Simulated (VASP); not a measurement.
A run of VASP 6.6.1 is set up as follows.

INCAR

```
SYSTEM = Ti
ALGO = Normal
EDIFF = 1E-7
ENCUT = 520
GGA = PE
ISIF = 2
ISMEAR = -1
ISYM = 0
LASPH = .True.
LCHARG = .False.
LREAL = Auto
LWAVE = .False.
NBANDS = 149
NELM = 100
PREC = Accurate
SIGMA = 0.181
```

Contents of KPOINTS:

```
Automatic mesh
0
Gamma
  1 1 1
  0.25 0.25 0.25
```

POSCAR

```
Ti
1.0
    7.4036360000      0.0242520000     -0.1156530000
    0.0242520000      7.2584860000     -0.3764210000
   -0.1156530000     -0.3764210000      7.4221130000
Ti
22
Direct
    0.5975700030      0.0536364577      0.1510084329
    0.6343711449      0.8325592610      0.5774452256
    0.3097502786      0.4747294307      0.8656450900
    0.6077398999      0.3013277792      0.9613049608
    0.8831299026      0.8272981342      0.3716200513
    0.0627094435      0.9299453092      0.6475139194
    0.1581866740      0.5646738203      0.2032547669
    1.0006941710      0.5273168087      0.4709075978
    0.1205217386      0.8219523078      0.9803815720
    0.4931989728      0.7539156869      0.8700909886
    0.3411199683      0.6566759903      0.4806860500
    0.7842793348      0.5386149132      0.7557711964
    0.4166111499      0.1100778143      0.6413747581
    0.8595682922      0.1799094327      0.5482859585
    0.2126361866      0.1851812660      0.4130627128
    0.0361563496      0.3459085919      0.8430946616
    0.6051241026      0.5749591940      0.1897097407
    0.2620454732      0.1832521868      0.0147296756
    0.8129542613     -0.0089136741      0.8790715400
    0.5709213584      0.3626654889      0.4326760686
    0.8700855955      0.2127485614      0.1995764596
    0.3490132473      0.8672168504      0.2274889998
```

Potentials or basis: VASP PAW PBE potentials, release 64 (Ti_sv).

Launch:

```sh
$ cat potpaw_PBE.64/Ti_sv/POTCAR > POTCAR
$ mpirun -np 1 vasp_std > vasp.out
```

Q: What does it give for the pressure?

A: 3.8 GPa.

Q: What does it give for the largest force?

A: 3.527 eV/Å.

Stress tensor (GPa, compression positive):
```
 5.05  0.38  0.61
 0.38  2.79 -2.98
 0.61 -2.98  3.58
```

Caveat: the k points lie up to 0.87 Å⁻¹ apart, too coarse for converged energies, forces and pressures; the atoms stand as in a frame of molecular dynamics.

Cost: the PBE single point behind this (22 atoms in its input) took 2.8 min of wall time on one MPI rank of Intel Xeon 6975P-C (Granite Rapids). The host was shared with other jobs.
